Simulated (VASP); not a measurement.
# CoSi2 in VASP: single point with PBE

Aim: the single point of CoSi2 with PBE.

Program: VASP 6.6.1. These are calculated values, not measurements. Logs are shortened: lines on timing, memory, paths and dates and some standing lists are left out, and cuts for length are marked.

**1. The cell of the first run**

The cell holds a slab with vacuum, 6 atoms: a = 3.617 Å, b = 3.617 Å, c = 25.752 Å, α = 90.00°, β = 90.00°, γ = 120.00°.

**2. Single point, PBE**

Input file INCAR:

```
SYSTEM = CoSi2
  PREC = Accurate
  ENCUT = 520
  EDIFF = 1E-6
  ISMEAR = 1
  SIGMA = 0.1
  LREAL = .FALSE.
  LASPH = .TRUE.
  NELM = 120
  ALGO = Normal
  ISIF = 2
  LWAVE = .FALSE.
  LCHARG = .FALSE.
  LDIPOL = .TRUE.
  IDIPOL = 3
  DIPOL = 0.5 0.5 0.704
  GGA = PE
  NBANDS = 26
  GGA_COMPAT = .FALSE.
  NELMDL = -8
```

Input file KPOINTS:

```
Automatic mesh
0
G
  12 12 1
  0 0 0
```

Input file POSCAR:

```
CoSi2
1.0
    3.6174699773      0.0000000000      0.0000000000
   -1.8087349886      3.1328208978      0.0000000000
    0.0000000000      0.0000000000     25.7524331396
Si Co
4 2
Direct
    0.3333333333      0.6666666667      0.6103875243
    0.6666666667      0.3333333333      0.6751631507
    0.0000000000      1.0000000000      0.7320837351
    0.3333333333      0.6666666667      0.7967758664
    0.0000000000      1.0000000000      0.6405187319
    0.6666666667      0.3333333333      0.7667457630
```

Potentials or basis: VASP PAW PBE potentials, release 64 (Si, Co).

Command:

```bash
> cat potpaw_PBE.64/Si/POTCAR potpaw_PBE.64/Co/POTCAR > POTCAR
> mpirun -np 1 vasp_std > vasp.out
```

OUTCAR:

```text
SYSTEM = CoSi2
   PREC = Accurate
   ENCUT = 520
   EDIFF = 1E-6
   ISMEAR = 1
   LREAL = .FALSE.
   LASPH = .TRUE.
   NELM = 120
   ISIF = 2
   GGA = PE
   NELMDL = -8

 ion  position               nearest neighbor table
   1  0.333  0.667  0.610-   5 2.23   5 2.23   5 2.23   2 2.67   2 2.67   2 2.67
   2  0.667  0.333  0.675-   5 2.27   5 2.27   5 2.27   6 2.36   3 2.55   3 2.55   3 2.55   1 2.67
                             1 2.67   1 2.67
   3  0.000  0.000  0.732-   6 2.27   6 2.27   6 2.27   5 2.36   2 2.55   2 2.55   2 2.55   4 2.67
                             4 2.67   4 2.67
   4  0.333  0.667  0.797-   6 2.23   6 2.23   6 2.23   3 2.67   3 2.67   3 2.67
   5  0.000  0.000  0.641-   1 2.23   1 2.23   1 2.23   2 2.27   2 2.27   2 2.27   3 2.36
   6  0.667  0.333  0.767-   4 2.23   4 2.23   4 2.23   3 2.27   3 2.27   3 2.27   2 2.36

  LATTYP: Found a hexagonal cell.
 ALAT       =     3.6174699773
 C/A-ratio  =     7.1189072200

  Lattice vectors:

 A1 = (   3.6174699773,   0.0000000000,   0.0000000000)
 A2 = (  -1.8087349886,   3.1328208978,   0.0000000000)
 A3 = (   0.0000000000,   0.0000000000,  25.7524331396)

Analysis of symmetry for initial positions (statically):
=====================================================================
 Subroutine PRICEL returns:
 Original cell was already a primitive cell.

 Routine SETGRP: Setting up the symmetry group for a
 hexagonal supercell.

 Subroutine GETGRP returns: Found  6 space group operations
 (whereof  6 operations were pure point group operations)
 out of a pool of 24 trial point group operations.

The static configuration has the point symmetry C_3v.

Analysis of symmetry for dynamics (positions and initial velocities):
=====================================================================
 Subroutine PRICEL returns:
 Original cell was already a primitive cell.

 Routine SETGRP: Setting up the symmetry group for a
 hexagonal supercell.

 Subroutine GETGRP returns: Found  6 space group operations
 (whereof  6 operations were pure point group operations)
 out of a pool of 24 trial point group operations.

The dynamic configuration has the point symmetry C_3v.

 Subroutine INISYM returns: Found  6 space group operations
 (whereof  6 operations are pure point group operations),
 and found     1 'primitive' translations

----------------------------------------------------------------------------------------

                                     Primitive cell

  volume of cell :     291.8494

  direct lattice vectors                    reciprocal lattice vectors
     3.617469977  0.000000000  0.000000000     0.276436296  0.159600570  0.000000000
    -1.808734989  3.132820898  0.000000000     0.000000000  0.319201139  0.000000000
     0.000000000  0.000000000 25.752433140     0.000000000  0.000000000  0.038831282

  length of vectors
     3.617469977  3.617469977 25.752433140     0.319201139  0.319201139  0.038831282

  position of ions in fractional coordinates (direct lattice)
     0.333333333  0.666666667  0.610387524
     0.666666667  0.333333333  0.675163151
     0.000000000  0.000000000  0.732083735
     0.333333333  0.666666667  0.796775866
     0.000000000  0.000000000  0.640518732
     0.666666667  0.333333333  0.766745763

  ion indices of the primitive-cell ions
   primitive index   ion index
                 1           1
                 2           2
                 3           3
                 4           4
                 5           5
                 6           6

----------------------------------------------------------------------------------------

 KPOINTS: Automatic mesh

Automatic generation of k-mesh.
 Grid dimensions read from file:
 generate k-points for:   12   12    1

 Generating k-lattice:

  Cartesian coordinates                     Fractional coordinates (reciprocal lattice)
     0.023036358  0.013300047  0.000000000     0.083333333  0.000000000  0.000000000
     0.000000000  0.026600095  0.000000000     0.000000000  0.083333333  0.000000000
     0.000000000  0.000000000  0.038831282     0.000000000  0.000000000  1.000000000

  Length of vectors
     0.026600095  0.026600095  0.038831282

  Shift w.r.t. Gamma in fractional coordinates (k-lattice)
     0.000000000  0.000000000  0.000000000

 Subroutine IBZKPT returns following result:
 ===========================================

 Found     19 irreducible k-points:

 Following reciprocal coordinates:
            Coordinates               Weight
  0.000000  0.000000  0.000000      1.000000
  0.083333 -0.000000  0.000000      6.000000
  0.166667 -0.000000  0.000000      6.000000
  0.250000 -0.000000  0.000000      6.000000
  0.333333 -0.000000  0.000000      6.000000
  0.416667  0.000000  0.000000      6.000000
[... 11 lines left out ...]
  0.333333  0.250000  0.000000     12.000000
  0.333333  0.333333  0.000000      2.000000
   k-points           NKPTS =     19   k-points in BZ     NKDIM =     19   number of bands    NBANDS=     26
   number of dos      NEDOS =    301   number of ions     NIONS =      6
   total plane-waves  NPLWV = 150528
   dimension x,y,z NGX =    28 NGY =   28 NGZ =  192
   dimension x,y,z NGXF=    56 NGYF=   56 NGZF=  384
   ions per type =               4   2
   NGX,Y,Z   is equivalent  to a cutoff of  12.87, 12.87, 12.39 a.u.
   NGXF,Y,Z  is equivalent  to a cutoff of  25.74, 25.74, 24.79 a.u.
 SYSTEM =  CoSi2
   PREC   = accura    normal or accurate (medium, high low for compatibility)
   ISTART =      0    job   : 0-new  1-cont  2-samecut
   ICHARG =      2    charge: 1-file 2-atom 10-const
   ISPIN  =      1    spin polarized calculation?
   LNONCOLLINEAR =      F non collinear calculations
   LSORBIT =      F    spin-orbit coupling
   LASPH  =      T    aspherical Exc in radial PAW
   ENCUT  =  520.0 eV  38.22 Ry    6.18 a.u.   6.73  6.73 47.88*2*pi/ulx,y,z
   NELM   =    120;   NELMIN=  2; NELMDL= -8     # of ELM steps
   EDIFF  = 0.1E-05   stopping-criterion for ELM
   LREAL  =      F    real-space projection
   EDIFFG = 0.1E-04   stopping-criterion for IOM
   NSW    =      0    number of steps for IOM
   IBRION =     -1    ionic relax: 0-MD 1-quasi-New 2-CG
   NFREE  =      0    steps in history (QN), initial steepest desc. (CG)
   ISIF   =      2    stress and relaxation
   ISYM   =      2    0-nonsym 1-usesym 2-fastsym
   POTIM  = 0.5000    time-step for ionic-motion
   TEBEG  =    0.0;   TEEND  =   0.0 temperature during run
   PSTRESS=    0.0 pullay stress
   NELECT =      34.0000    total number of electrons
   NUPDOWN=      -1.0000    fix difference up-down
   EMIN   =  10.00;   EMAX   =-10.00  energy-range for DOS
   EFERMI =   0.00;   METHOD = LEGACY
   ISMEAR =     1;   SIGMA  =   0.10  broadening in eV -4-tet -1-fermi 0-gaus
   EFERMI_NEDOS =   21; number of points for ismear=-14 and -15
   IALGO  =     38    algorithm
   IMIX   =      4    mixing-type and parameters
     AMIX     =   0.40;   BMIX     =  1.00
     AMIX_MAG =   1.60;   BMIX_MAG =  1.00
  volume/ion in A,a.u.               =      48.64       328.25
  Fermi-wavevector in a.u.,A,eV,Ry     =   0.799555  1.510939  8.698039  0.639288
  Thomas-Fermi vector in A             =   1.906681
   LORBIT       =      0    0 simple, 1 ext, 2 COOP (PROOUT), +10 PAW based schemes
   GGA     = PE    functional components
   LHFCALC =     F    Hartree Fock is set to
   AEXX    =    0.0000 exact exchange contribution
   IVDW    =     0    specifies the selected vdW correction
   LEPSILON=     F    determine dielectric tensor
   LRPA    =     F    only Hartree local field effects (RPA)
 non-spin polarized calculation
 Methfessel and Paxton  Order N= 1 SIGMA  =   0.10
  energy-cutoff  :      520.00
  volume of cell :      291.85
 maximum number of plane-waves:      7895
 NGX is ok and might be reduce to    28
   NGX = 13   NGY = 13   NGZ = 95

 dipolmoment           0.000000      0.000000     -0.001404 electrons x Angstroem

 number of electron      34.0000002 magnetization

 dipolmoment           0.000000      0.000000      0.000505 electrons x Angstroem

 Free energy of the ion-electron system (eV)
  ---------------------------------------------------
  ext. energy  EPLUGINS =         0.00000000
  ---------------------------------------------------
  free energy    TOTEN  =       -36.25083843 eV

  energy without entropy =      -36.24673072  energy(sigma->0) =      -36.24946919

 E-fermi :  -0.9364     XC(G=0):  -3.7547

 val. band max:       -0.9822537080   @ k =   0.3333   0.0833   0.0000
 cond. band min:      -0.9330460693   @ k =   0.1667  -0.0000   0.0000
 fundamental gap:      0.0492076387
 Fermi energy:        -0.9364451695

 k-point     1 :       0.0000    0.0000    0.0000
  band No.  band energies     occupation
      1     -13.7490      2.00000
      2     -11.6311      2.00000
      3      -8.6440      2.00000
      4      -4.9230      2.00000
      5      -4.7014      2.00000
      6      -4.7014      2.00000
[... 18 lines left out ...]
     25       3.8194      0.00000
     26       3.8278      0.00000

 k-point     2 :       0.0833   -0.0000    0.0000
  band No.  band energies     occupation
      1     -13.6474      2.00000
      2     -11.5281      2.00000
      3      -8.5764      2.00000
      4      -5.2263      2.00000
      5      -4.6865      2.00000
      6      -4.6001      2.00000
[... 18 lines left out ...]
     25       4.1558      0.00000
     26       4.1990      0.00000

 k-point     3 :       0.1667   -0.0000    0.0000
  band No.  band energies     occupation
      1     -13.3445      2.00000
      2     -11.2224      2.00000
      3      -8.3860      2.00000
      4      -5.7957      2.00000
      5      -4.9395      2.00000
      6      -4.6399      2.00000
[... 427 lines left out ...]
 k-point    18 :       0.3333    0.2500    0.0000
  band No.  band energies     occupation
      1     -10.2962      2.00000
      2      -9.2583      2.00000
      3      -8.4367      2.00000
      4      -8.2370      2.00000
      5      -6.3103      2.00000
      6      -5.6711      2.00000
[... 18 lines left out ...]
     25       5.2350      0.00000
     26       6.0391      0.00000

 k-point    19 :       0.3333    0.3333    0.0000
  band No.  band energies     occupation
      1      -9.5634      2.00000
      2      -9.5620      2.00000
      3      -8.7890      2.00000
      4      -8.1213      2.00000
      5      -6.0175      2.00000
      6      -6.0167      2.00000
[... 18 lines left out ...]
     25       5.2871      0.00000
     26       6.7850      0.00000

------------------------ aborting loop because EDIFF is reached ----------------------------------------

 vacuum level on the upper side and lower side of the slab       (xc-potential included)        -0.139        -0.148

  FORCE on cell =-STRESS in cart. coord.  units (eV):
  Direction    XX          YY          ZZ          XY          YZ          ZX
  --------------------------------------------------------------------------------------
  -------------------------------------------------------------------------------------
  Total        5.1903820      5.1903820     -0.1134526      0.0000000     -0.0000000     -0.0000000
  in kB       28.4938501     28.4938501     -0.6228252      0.0000000     -0.0000000     -0.0000000
  external PRESSURE =      18.7882917 kB  Pullay stress =       0.0000000 kB

 VOLUME and BASIS-vectors are now :
 -----------------------------------------------------------------------------
  energy-cutoff  :      520.00
  volume of cell :      291.85
      direct lattice vectors                 reciprocal lattice vectors
     3.617469977  0.000000000  0.000000000     0.276436296  0.159600570  0.000000000
    -1.808734989  3.132820898  0.000000000     0.000000000  0.319201139  0.000000000
     0.000000000  0.000000000 25.752433140     0.000000000  0.000000000  0.038831282

 POSITION                                       TOTAL-FORCE (eV/Angst)
 -----------------------------------------------------------------------------------
     -0.00000      2.08855     15.71896         0.000000     -0.000000      0.042768
      1.80873      1.04427     17.38709        -0.000000      0.000000     -0.005912
      0.00000      0.00000     18.85294        -0.000000      0.000000      0.005580
     -0.00000      2.08855     20.51892         0.000000      0.000000     -0.019959
      0.00000      0.00000     16.49492        -0.000000      0.000000     -0.023261
      1.80873      1.04427     19.74557         0.000000      0.000000      0.000784
 -----------------------------------------------------------------------------------
    total drift:                               -0.000000      0.000001      0.000105

  FREE ENERGIE OF THE ION-ELECTRON SYSTEM (eV)
  ---------------------------------------------------
  free  energy   TOTEN  =       -36.2508384334 eV

  energy  without entropy=      -36.2467307158  energy(sigma->0) =      -36.24946919

 vacuum level on the upper side and lower side of the slab         3.730         3.721
```

Wall time 5.7 min (1 thread of Intel Xeon 8481C, shared host); peak memory 0.42 GiB.

Results:

```
Free energy            : -36.2508 eV
Largest force          : 0.043 eV/Å
Band gap on the k mesh : zero (bands 17 and 18 overlap by 2.37 eV)
```

Forces in eV/Å, atoms in the order of the input:
```
Si   0.000  0.000  0.043
Si   0.000  0.000 -0.006
Si   0.000  0.000  0.006
Si   0.000  0.000 -0.020
Co   0.000  0.000 -0.023
Co   0.000  0.000  0.001
```

Spin polarisation is off, so any magnetic state and its effect on volume and gap are missing.

The gap in the log of VASP goes by the Fermi energy; the results here count the filled bands.